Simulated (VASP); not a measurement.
A run of VASP 6.6.1 is set up as follows.

Contents of INCAR:

```
  PREC = Accurate
  ENCUT = 520
  EDIFF = 1E-7
  ISMEAR = -1
  SIGMA = 0.08
  LREAL = False
  LASPH = True
  NELM = 60
  ALGO = Normal
  ISIF = 2
  LWAVE = False
  LCHARG = False
  GGA = PE
  NBANDS = 12
```

The input KPOINTS:

```
Automatic mesh
0
Gamma
  21 21 21
```

File POSCAR:

```
Cr
1.0
   -1.3491414698      1.3491414698      1.3491414698
    1.3491414698     -1.3491414698      1.3491414698
    1.3491414698      1.3491414698     -1.3491414698
Cr
1
Direct
    0.0000000000      0.0000000000      0.0000000000
```

Potentials or basis: VASP PAW PBE potentials, release 64 (Cr_pv).

Run with:

```console
$ cat potpaw_PBE.64/Cr_pv/POTCAR > POTCAR
$ mpirun -np 1 vasp_std > vasp.out
```

Question: Predict the band gap on the k mesh.

Answer: Zero (band 6 reaches 16.45 eV, above the bottom of band 7 at 12.32 eV).

Question: Estimate the pressure.

Answer: 58.3 GPa.

Caveat: the run has no spin polarisation. Spin polarisation is off, so any magnetic state and its effect on volume and gap are missing.

Timing: the PBE single point behind this took 25 s on one MPI rank of Intel Xeon Platinum 8259CL (Skylake/Cascade Lake). The host was shared with other jobs.
